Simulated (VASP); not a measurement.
SrMg: electric field gradients with LDA

SrMg:

```xyz
2
Lattice="3.9000 0.0000 0.0000 0.0000 3.9000 0.0000 0.0000 0.0000 3.9780" Properties=species:S:1:pos:R:3 pbc="T T T"
Sr    1.9500    1.9500    1.9890
Mg    0.0000    0.0000    0.0000
```

This cell differs from its parent crystal: zz strain of +2 %.

* Program: VASP 6.6.1
* Task: electric field gradients
* Functional: LDA
* Potentials or basis: VASP PAW LDA potentials, release 64 (Sr_sv, Mg)
* Cutoff: 520 eV
* k mesh: 9 × 9 × 9
* Occupations: fermi-dirac, width 0.05 eV
* Spin: no spin polarisation
* Dipole correction: no
* Further INCAR settings: ALGO = Normal; EDIFF = 1e-08; NBANDS = 13

```json
{
 "Pressure": "2.6 GPa",
 "Band gap on the k mesh": "zero (bands 6 and 7 overlap by 1.32 eV)",
 "Largest electric field gradient by atom": "Sr -4.5; Mg -0.1 V/Å²"
}
```

Stress tensor (GPa, compression positive):
```
2.70 0.00 0.00
0.00 2.70 0.00
0.00 0.00 2.42
```

Levels at points of the mesh, in eV from the Fermi level:
```csv
k point,band 3,band 4,band 5,band 6,band 7,band 8,band 9,band 10
"(0.00, 0.00, 0.00)",-17.49,-17.49,-5.22,0.60,0.65,4.14,4.48,4.48
```

Electric field gradients, principal values (V/Å²):
| atom | least | middle | greatest (by size) |
| --- | --- | --- | --- |
| 1 Sr | 2.247 | 2.247 | -4.494 |
| 2 Mg | 0.027 | 0.027 | -0.054 |

Run time: 45 s on 1 thread of Intel Xeon 8481C, on a shared host, peak memory 0.2 GiB.

Caveat: the cell differs from its parent crystal (zz strain of +2 %); without QUAD_EFG the Cq values of the log hold for a quadrupole moment of 1 mb, not for the nuclei.
